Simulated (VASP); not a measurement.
Here is a VASP 6.6.1 calculation.

INCAR

```
SYSTEM = Mg
ALGO = Normal ; EDIFF = 1E-6
ENCUT = 600 ; GGA = PE
GGA_COMPAT = .False. ; ISIF = 2
ISMEAR = 0 ; LASPH = .True.
LCHARG = .True. ; LELF = .True.
LREAL = .False. ; LVHAR = .True.
LWAVE = .False. ; NBANDS = 9
NELM = 120 ; PREC = Accurate
SIGMA = 0.1
```

The input KPOINTS:

```
k-points
0
Gamma
  6 6 2
  0 0 0
```

File POSCAR:

```
Mg
1.0
    3.0654294321      0.0000000000      0.0000000000
   -1.5327147160      2.6547397617      0.0000000000
    0.0000000000      0.0000000000     10.1471029457
Mg
2
Direct
    0.3333333333      0.6666666667      0.8570543588
    0.6666666667      0.3333333333      0.1429456412
```

Potentials or basis: VASP PAW PBE potentials, release 64 (Mg).

Command:

```console
$ cat potpaw_PBE.64/Mg/POTCAR > POTCAR
$ mpirun -np 1 vasp_std > vasp.out
```

Question: Estimate the largest force.

Answer: 0.011 eV/Å.

Question: What does it give for the pressure?

Answer: -0.1 GPa.

Stress tensor (GPa, compression positive):
```
-0.17  0.00  0.00
 0.00 -0.17  0.00
 0.00  0.00 -0.06
```

Caveat: the k points lie up to 0.39 Å⁻¹ apart, too coarse for converged energies and pressures of a metal; the cell differs from its parent crystal (atoms taken out, then relaxed in part).

Time and hardware: the PBE single point behind this (2 atoms in its input) needed 23 s (wall time) on one MPI rank of Intel Xeon 8259CL. The host was shared with other jobs, which can slow a run.
